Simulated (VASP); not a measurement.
Input of a VASP 6.6.1 run:

INCAR

```
SYSTEM = ZnSe
PREC     = Accurate       ! precision mode
ENCUT    = 600            ! plane-wave cutoff, eV
EDIFF    = 1E-8           ! SCF threshold, eV
ISMEAR   = 0              ! smearing method
SIGMA    = 0.01           ! smearing width, eV
LREAL    = .FALSE.        ! projectors in reciprocal space
LASPH    = .TRUE.         ! aspherical terms in the spheres
NELM     = 80             ! most SCF steps
ALGO     = Normal         ! electronic algorithm
ISIF     = 3              ! what is computed and relaxed
LWAVE    = .FALSE.        ! write WAVECAR
LCHARG   = .TRUE.         ! write CHGCAR
GGA      = CA             ! functional
NBANDS   = 16             ! bands
IBRION   = 6              ! ionic algorithm
NFREE    = 2            
POTIM    = 0.015          ! step
NSW      = 1              ! ionic steps
```

KPOINTS

```
Automatic mesh
0
G
  10 10 10
  0 0 0
```

Contents of POSCAR:

```
ZnSe
1.0
    0.0000000000      2.6071828360      2.6071828360
    2.6071828360      0.0000000000      2.6071828360
    2.6071828360      2.6071828360      0.0000000000
Zn Se
1 1
Direct
    0.0000000000      0.0000000000      0.0000000000
    0.7500000000      0.7500000000      0.7500000000
```

Potentials or basis: VASP PAW LDA potentials, release 64 (Zn, Se).

Command:

```sh
$ cat potpaw_LDA.64/Zn/POTCAR potpaw_LDA.64/Se/POTCAR > POTCAR
$ mpirun -np 1 vasp_std > vasp.out
```

Q: Estimate the elastic constants C11, C12, C44.

A: 181, 157, 34 GPa.

Q: Estimate the Voigt bulk modulus.

A: 165 GPa.

Q: Predict the highest phonon frequency at Γ, LO-TO splitting left out.

A: 301 cm⁻¹.

Elastic tensor in Voigt notation (GPa, in the Cartesian axes of the cell as first typed):
```
181 157 157   0   0   0
157 181 157   0   0   0
157 157 181   0   0   0
  0   0   0  34   0   0
  0   0   0   0  34   0
  0   0   0   0   0  34
```

Note on the elastic constants: the cell is under a pressure of 22.8 GPa, the mean of the first three numbers on OUTCAR's first "in kB" line. By the convention of its IBRION = 6 tables, VASP leaves the pressure out of the nine constants of the upper-left block (C11, C12, …, C33). The slopes of stress against strain, which give the moduli and decide stability, include it. So 22.8 GPa was added to those nine, and the others, such as C44, are unchanged. That makes C11 181 GPa in place of 158, and the Voigt bulk modulus 165 GPa in place of 142.

Caveat: the cell is under stress, which shifts elastic constants.

The LDA elastic-constant run behind this (2 atoms in its input) took 14 min on one MPI rank of AMD EPYC 9R45 (Zen 5). The host was shared with other jobs, which can slow a run.
